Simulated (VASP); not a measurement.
Here is a VASP 6.6.1 calculation.

INCAR

```
  PREC = Accurate
  ENCUT = 600
  EDIFF = 1E-6
  ISMEAR = 0
  SIGMA = 0.1
  LREAL = False
  LASPH = True
  NELM = 120
  ALGO = Normal
  ISIF = 2
  LWAVE = False
  LCHARG = False
  GGA = PE
  NBANDS = 15
  GGA_COMPAT = False
```

File KPOINTS:

```
regular mesh
0
Gamma
  6 6 4
```

POSCAR

```
MgW
1.0
    1.6206469887     -2.2053298137      0.0000000000
    1.6206469887      2.2053298137      0.0000000000
    0.0000000000      0.0000000000      4.7971076020
Mg W
1 1
Direct
    0.5000000000      0.5000000000      0.5000000000
    0.0000000000      0.0000000000      0.0000000000
```

Potentials or basis: VASP PAW PBE potentials, release 64 (Mg, W_sv).

Command:

```console
$ cat potpaw_PBE.64/Mg/POTCAR potpaw_PBE.64/W_sv/POTCAR > POTCAR
$ mpirun -np 1 vasp_std > vasp.out
```

Question: What does it give for the band gap on the k mesh?

Answer: Zero (bands 8 and 9 overlap by 1.17 eV).

Question: What does it give for the pressure?

Answer: -0.5 GPa.

Stress tensor (GPa, compression positive):
```
 2.78  0.00  0.00
 0.00 -5.02  0.00
 0.00  0.00  0.86
```

Caveat: the k points lie up to 0.40 Å⁻¹ apart, too coarse for converged energies and pressures of a metal; spin-orbit coupling is left out, which moves the levels of the heavy elements.

Time and hardware: the PBE single point behind this (2 atoms in its input) took 12 s of wall time on one MPI rank of Intel Xeon (Emerald Rapids). The host was shared, so the time is rough.
